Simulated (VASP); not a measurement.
## SnTe: relaxation of cell and atoms with PBEsol

Crystal: SnTe.

```
CELL_PARAMETERS angstrom
0.00000 3.18397 3.18397
3.18397 0.00000 3.18397
3.18397 3.18397 0.00000
ATOMIC_POSITIONS crystal
Sn 0.00000 0.00000 0.00000
Te 0.25000 0.25000 0.25000
```

| Property | Result |
| --- | --- |
| Program | VASP 6.6.1 |
| Task | relaxation of cell and atoms |
| Functional | PBEsol |
| Potentials or basis | VASP PAW PBE potentials, release 64 (Sn_d, Te) |
| Cutoff | 500 eV |
| k mesh | 6 × 6 × 6 |
| Occupations | fermi-dirac, width 0.03 eV |
| Spin | no spin polarisation |
| Dipole correction | no |
| Further INCAR settings | ALGO = Normal; EDIFF = 1e-07; IBRION = 2; EDIFFG = -0.01; NSW = 100; ISIF = 3 |

```yaml
Relaxed_volume: 44.50 Å³/atom
Relaxed_cell: a = 5.012 Å, b = 5.012 Å, c = 5.012 Å, α = 60.00°, β = 60.00°, γ = 60.00°
Space_group_after_relaxing_to_0.1_Å: F-43m (No. 216)
Energy_gained_by_relaxing: 463.3 meV/atom
Ionic_steps: 4
Pressure_after_relaxing: 0.0 GPa
Band_gap_on_the_k_mesh: 0.08 eV (least direct gap 0.69 eV)
```

The path:
```tsv
step	energy change (eV)	largest force (eV/Å)	pressure (GPa)	volume (Å³)
1	0.0000	0.0000	15.88	64.56
2	-0.8411	0.0000	-2.45	99.31
3	-0.9262	0.0000	0.21	88.23
4	-0.9267	0.0000	-0.01	89.00
```

Final structure:
```
Sn Te
1.0
     0.00000    3.54368    3.54368
     3.54368    0.00000    3.54368
     3.54368    3.54368    0.00000
Sn Te
1 1
Cartesian
  3.5437 0.0000 3.5437
  1.7718 1.7718 1.7718
```

Levels at points of the mesh, in eV from the valence-band top:
```tsv
k point	band 8	band 9	band 10	band 11	band 12	band 13
(0.00, 0.00, 0.00)	-1.94	-1.94	-1.94	1.07	1.07	1.07
(0.50, 0.00, 0.00)	-2.51	-2.51	-2.01	1.91	1.91	3.72
(0.50, 0.50, 0.00)	-3.23	-3.23	-0.61	0.08	4.21	4.21
```

Run time: 58 s on 1 thread of Intel Xeon 8481C, on a shared host, peak memory 0.22 GiB.

Caveat: the volume moved by over 15 % at a fixed basis, so the end points are rough; the structure was generated, so it needn't be the stable form of SnTe; semilocal functionals underestimate gaps, and a narrow one can read as zero; the PAW data sets were made with another functional, which shifts forces and pressure a little; spin-orbit coupling is left out, which moves the levels of the heavy elements. A k mesh can miss the band edges.
